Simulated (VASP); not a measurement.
ZrH5:

```xyz
6
Lattice="0.0000 3.1942 4.3973 2.1508 0.0000 4.3973 2.1508 3.1942 0.0000" Properties=species:S:1:pos:R:3 pbc="T T T"
Zr    0.0000    0.0000    0.0000
H     1.0754    1.0745    2.1987
H     1.0754    2.1197    2.1987
H     3.2262    5.3139    6.5960
H     3.2262    4.2687    6.5960
H     2.1508    3.1942    4.3973
```

The cell was generated, and may not be a known phase.

```yaml
Program: VASP 6.6.1
Task: relaxation of cell and atoms
Functional: PBE
Potentials_or_basis: VASP PAW PBE potentials, release 64 (Zr_sv, H)
Cutoff: 500 eV
k_mesh: 5 × 5 × 5
Occupations: gaussian, width 0.2 eV
Spin: no spin polarisation
```

At the start: pressure -16.9 GPa; volume 10.07 Å³/atom.

Problem. Where does the relaxation end?

Solution. Over 23 steps the energy falls by 386.1 meV/atom and the volume is 6.59 Å³/atom (-34.6 %); space group Fmmm (No. 69, to 0.1 Å) before and after.

The path:
| step | energy change (eV) | largest force (eV/Å) | pressure (GPa) | volume (Å³) |
| --- | --- | --- | --- | --- |
| 1 | 0.0000 | 1.4273 | -16.85 | 60.42 |
| 2 | -0.9926 | 0.1121 | -9.33 | 51.62 |
| 3 | -1.0533 | 1.0482 | -5.89 | 49.46 |
| 4 | -1.2932 | 0.3978 | -4.40 | 45.36 |
| 5 | -1.3873 | 0.0652 | 0.26 | 40.93 |
| 6 | -1.5393 | 0.2104 | 1.19 | 39.18 |
| 7 | -1.5545 | 0.5585 | 14.30 | 33.85 |
| 8 | -1.6616 | 0.3912 | 5.68 | 36.48 |
| 9 | -1.6628 | 0.4159 | 6.64 | 36.09 |
| 10 | -1.7694 | 0.3416 | 0.72 | 37.36 |
| 11 | -1.8026 | 0.3599 | -2.61 | 38.30 |
| 12 | -1.8077 | 0.3757 | -3.83 | 38.71 |
| 13 | -1.9312 | 0.4398 | -3.63 | 38.49 |
| 14 | -2.0595 | 0.6536 | 4.76 | 37.69 |
| 15 | -2.0458 | 0.4439 | -2.50 | 38.24 |
| 16 | -2.1301 | 0.2287 | -0.04 | 37.98 |
| 17 | -2.1341 | 0.0643 | 1.35 | 37.87 |
| 18 | -2.1350 | 0.1264 | 0.84 | 37.91 |
| 19 | -2.2143 | 0.3385 | 2.71 | 38.17 |
| 20 | -2.2146 | 0.3875 | 2.90 | 38.18 |
| 21 | -2.2940 | 0.0817 | 0.17 | 39.15 |
| 22 | -2.3102 | 0.1358 | -1.34 | 39.78 |
| 23 | -2.3168 | 0.0427 | -0.03 | 39.54 |

Final structure:
```
Zr H
1.0
     0.00000    2.60690    3.67585
     2.06290    0.00000    3.67585
     2.06290    2.60690    0.00000
Zr H
1 5
Direct
  0.00000 0.00000 0.00000
  0.08938 0.41062 0.08938
  0.41062 0.08938 0.41062
  0.91062 0.58938 0.91062
  0.58938 0.91062 0.58938
  0.50000 0.50000 0.50000
```

Caveat: the k points lie up to 0.42 Å⁻¹ apart in the final cell, too coarse for converged energies and pressures of a metal; the volume moved by over 15 % at a fixed basis, so the end points are rough; an odd number of electrons without spin polarisation forces a metal; a magnetic or distorted state may lie lower; the relaxation stopped at a loose force limit of 0.08 eV/Å, so its end isn't a converged minimum.

The PBE cell relaxation behind this (6 atoms in its input) needed 7.8 min of wall time on one MPI rank of Intel Xeon 8481C. Launch command: `mpirun -np 1 vasp_std > vasp.out`. The host was shared with other jobs, which can slow a run.
